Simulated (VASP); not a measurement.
# AgPRh (P6_3/mmc) in VASP: single point with PBE

Aim: the single point of AgPRh with PBE.

Everything below comes from runs of VASP 6.6.1. Logs are shortened: lines on timing, memory, paths and dates and some standing lists are left out, and cuts for length are marked.

## (1) The cell of the first run

Symmetry: P6_3/mmc, No. 194, hexagonal system. The conventional cell has a = 4.292 Å, b = 4.292 Å, c = 5.747 Å, α = 90.00°, β = 90.00°, γ = 120.00°. Within 3.8 Å of Rh (site symmetry -3m) lie 6 P at 2.86 Å and 6 Ag at 2.86 Å and 2 Rh at 2.87 Å. P (site symmetry -6m2) has 5 Ag at 2.48 to 2.87 Å and 6 Rh at 2.86 Å within 3.3 Å. Ag (site symmetry -6m2) has 5 P at 2.48 to 2.87 Å and 6 Rh at 2.86 Å within 3.3 Å.

## (2) Single point, PBE

INCAR reads:

```
SYSTEM = AgPRh
ALGO     = Normal         ! electronic algorithm
EDIFF    = 1E-6           ! SCF threshold, eV
ENCUT    = 500            ! plane-wave cutoff, eV
GGA      = PE             ! functional
GGA_COMPAT= .FALSE.      
ISIF     = 2              ! what is computed and relaxed
ISMEAR   = -1             ! smearing method
LASPH    = .TRUE.         ! aspherical terms in the spheres
LCHARG   = .TRUE.         ! write CHGCAR
LELF     = .TRUE.         ! ELF
LREAL    = .FALSE.        ! projectors in reciprocal space
LVHAR    = .TRUE.       
LWAVE    = .FALSE.        ! write WAVECAR
NBANDS   = 40             ! bands
NELM     = 120            ! most SCF steps
PREC     = Accurate       ! precision mode
SIGMA    = 0.1            ! smearing width, eV
```

KPOINTS reads:

```
k-points
0
G
  10 10 5
  0 0 0
```

POSCAR reads:

```
AgPRh
1.0
    2.1461875041      3.7173057997      0.0000000000
   -2.1461875041      3.7173057997      0.0000000000
    0.0000000000      0.0000000000      5.7469546277
Rh P Ag
2 2 2
Direct
    0.0000000000      0.0000000000      0.0000000000
    0.0000000000      0.0000000000      0.5000000000
    0.3333333333      0.3333333333      0.2500000000
    0.6666666667      0.6666666667      0.7500000000
    0.3333333333      0.3333333333      0.7500000000
    0.6666666667      0.6666666667      0.2500000000
```

Potentials or basis: VASP PAW PBE potentials, release 64 (Rh_pv, P, Ag).

Started as:

```bash
> cat potpaw_PBE.64/Rh_pv/POTCAR potpaw_PBE.64/P/POTCAR potpaw_PBE.64/Ag/POTCAR > POTCAR
> mpirun -np 1 vasp_std > vasp.out
```

OUTCAR:

```text
SYSTEM = AgPRh
   EDIFF = 1E-6
   ENCUT = 500
   GGA = PE
   ISIF = 2
   ISMEAR = -1
   LASPH = .TRUE.
   LREAL = .FALSE.
   NELM = 120
   PREC = Accurate

 ion  position               nearest neighbor table
   1  0.000  0.000  0.000-   3 2.86   4 2.86   5 2.86   6 2.86   4 2.86   6 2.86   4 2.86   6 2.86
                             3 2.86   5 2.86   3 2.86   5 2.86   2 2.87   2 2.87
   2  0.000  0.000  0.500-   3 2.86   4 2.86   5 2.86   6 2.86   4 2.86   6 2.86   4 2.86   6 2.86
                             3 2.86   5 2.86   3 2.86   5 2.86   1 2.87   1 2.87
   3  0.333  0.333  0.250-   6 2.48   6 2.48   6 2.48   2 2.86   1 2.86   2 2.86   1 2.86   2 2.86
                             1 2.86   5 2.87   5 2.87
   4  0.667  0.667  0.750-   5 2.48   5 2.48   5 2.48   2 2.86   1 2.86   1 2.86   2 2.86   1 2.86
                             2 2.86   6 2.87   6 2.87
   5  0.333  0.333  0.750-   4 2.48   4 2.48   4 2.48   2 2.86   1 2.86   2 2.86   1 2.86   2 2.86
                             1 2.86   3 2.87   3 2.87
   6  0.667  0.667  0.250-   3 2.48   3 2.48   3 2.48   2 2.86   1 2.86   1 2.86   2 2.86   1 2.86
                             2 2.86   4 2.87   4 2.87

  LATTYP: Found a hexagonal cell.
 ALAT       =     4.2923750082
 C/A-ratio  =     1.3388752420

  Lattice vectors:

 A1 = (   2.1461875041,  -3.7173057997,   0.0000000000)
 A2 = (   2.1461875041,   3.7173057997,   0.0000000000)
 A3 = (   0.0000000000,   0.0000000000,   5.7469546277)

Analysis of symmetry for initial positions (statically):
=====================================================================
 Subroutine PRICEL returns:
 Original cell was already a primitive cell.

 Routine SETGRP: Setting up the symmetry group for a
 hexagonal supercell.

 Subroutine GETGRP returns: Found 24 space group operations
 (whereof 12 operations were pure point group operations)
 out of a pool of 24 trial point group operations.

The static configuration has the point symmetry D_3d.
 The point group associated with its full space group is D_6h.

Analysis of symmetry for dynamics (positions and initial velocities):
=====================================================================
 Subroutine PRICEL returns:
 Original cell was already a primitive cell.

 Routine SETGRP: Setting up the symmetry group for a
 hexagonal supercell.

 Subroutine GETGRP returns: Found 24 space group operations
 (whereof 12 operations were pure point group operations)
 out of a pool of 24 trial point group operations.

The dynamic configuration has the point symmetry D_3d.
[... 110 lines left out ...]
   EDIFFG = 0.1E-04   stopping-criterion for IOM
   NSW    =      0    number of steps for IOM
   IBRION =     -1    ionic relax: 0-MD 1-quasi-New 2-CG
   NFREE  =      0    steps in history (QN), initial steepest desc. (CG)
   ISIF   =      2    stress and relaxation
   ISYM   =      2    0-nonsym 1-usesym 2-fastsym
   POTIM  = 0.5000    time-step for ionic-motion
   TEBEG  =    0.0;   TEEND  =   0.0 temperature during run
   PSTRESS=    0.0 pullay stress
   NELECT =      62.0000    total number of electrons
   NUPDOWN=      -1.0000    fix difference up-down
   EMIN   =  10.00;   EMAX   =-10.00  energy-range for DOS
   EFERMI =   0.00;   METHOD = LEGACY
   ISMEAR =    -1;   SIGMA  =   0.10  broadening in eV -4-tet -1-fermi 0-gaus
   EFERMI_NEDOS =   21; number of points for ismear=-14 and -15
   IALGO  =     38    algorithm
   IMIX   =      4    mixing-type and parameters
     AMIX     =   0.40;   BMIX     =  1.00
     AMIX_MAG =   1.60;   BMIX_MAG =  1.00
  volume/ion in A,a.u.               =      15.28       103.14
  Fermi-wavevector in a.u.,A,eV,Ry     =   1.436870  2.715291 28.090527  2.064596
  Thomas-Fermi vector in A             =   2.556011
   LORBIT       =      0    0 simple, 1 ext, 2 COOP (PROOUT), +10 PAW based schemes
   GGA     = PE    functional components
   LHFCALC =     F    Hartree Fock is set to
   AEXX    =    0.0000 exact exchange contribution
   IVDW    =     0    specifies the selected vdW correction
   LEPSILON=     F    determine dielectric tensor
   LRPA    =     F    only Hartree local field effects (RPA)
 non-spin polarized calculation
  energy-cutoff  :      500.00
  volume of cell :       91.70
 maximum number of plane-waves:      2355
   NGX = 15   NGY = 15   NGZ = 21

 number of electron      62.0000012 magnetization

 Free energy of the ion-electron system (eV)
  ---------------------------------------------------
  ext. energy  EPLUGINS =         0.00000000
  ---------------------------------------------------
  free energy    TOTEN  =       -28.99609871 eV

  energy without entropy =      -28.83353537  energy(sigma->0) =      -28.91481704

 E-fermi :   9.7571     XC(G=0): -12.4565

 val. band max:        9.7542172748   @ k =   0.3000  -0.0000   0.2000
 cond. band min:       9.7728896558   @ k =   0.2000   0.1000   0.2000
 fundamental gap:      0.0186723810
 Fermi energy:         9.7570883983

 k-point     1 :       0.0000    0.0000    0.0000
  band No.  band energies     occupation
      1     -36.1742      2.00000
      2     -35.9805      2.00000
      3     -35.9805      2.00000
      4     -35.9738      2.00000
      5     -35.9607      2.00000
      6     -35.9607      2.00000
[... 1021 lines left out ...]
     39      16.3896      0.00000
     40      16.8726      0.00000

 [... further k-points ...]

------------------------ aborting loop because EDIFF is reached ----------------------------------------

  FORCE on cell =-STRESS in cart. coord.  units (eV):
  Direction    XX          YY          ZZ          XY          YZ          ZX
  --------------------------------------------------------------------------------------
  -------------------------------------------------------------------------------------
  Total       -0.0450298     -0.0450298     -0.0691595     -0.0000000      0.0000000      0.0000000
  in kB       -0.7867678     -0.7867678     -1.2083670     -0.0000000      0.0000000      0.0000000
  external PRESSURE =      -0.9273009 kB  Pullay stress =       0.0000000 kB

 VOLUME and BASIS-vectors are now :
 -----------------------------------------------------------------------------
  energy-cutoff  :      500.00
  volume of cell :       91.70
      direct lattice vectors                 reciprocal lattice vectors
     2.146187504  3.717305800  0.000000000     0.232971257  0.134506018  0.000000000
    -2.146187504  3.717305800  0.000000000    -0.232971257  0.134506018  0.000000000
     0.000000000  0.000000000  5.746954628     0.000000000  0.000000000  0.174005202

 POSITION                                       TOTAL-FORCE (eV/Angst)
 -----------------------------------------------------------------------------------
      0.00000      0.00000      0.00000        -0.000000      0.000000      0.000000
      0.00000      0.00000      2.87348        -0.000000      0.000000      0.000000
      0.00000      2.47820      1.43674        -0.000000      0.000000      0.000000
      0.00000      4.95641      4.31022        -0.000000      0.000000      0.000000
      0.00000      2.47820      4.31022         0.000000     -0.000000     -0.000000
      0.00000      4.95641      1.43674        -0.000000      0.000000     -0.000000
 -----------------------------------------------------------------------------------
    total drift:                               -0.000000      0.000000      0.000000

  FREE ENERGIE OF THE ION-ELECTRON SYSTEM (eV)
  ---------------------------------------------------
  free  energy   TOTEN  =       -28.9960987103 eV

  energy  without entropy=      -28.8335353715  energy(sigma->0) =      -28.91481704
```

stdout:

```text
POSCAR found type information on POSCAR RhP Ag
 POSCAR found :  3 types and       6 ions
 scaLAPACK will be used
 LDA part: xc-table for (Slater+PW92), standard interpolation
 POSCAR, INCAR and KPOINTS ok, starting setup
 FFT: planning ... GRIDC
 FFT: planning ... GRID_SOFT
 FFT: planning ... GRID
 WAVECAR not read
 entering main loop
```

It took 2.4 min on 1 thread of Intel Xeon 8481C, shared host; peak memory 0.28 GiB.

Results:

```
Free energy            : -28.9961 eV
Pressure               : -0.1 GPa
Band gap on the k mesh : zero (bands 31 and 32 overlap by 1.66 eV)
```
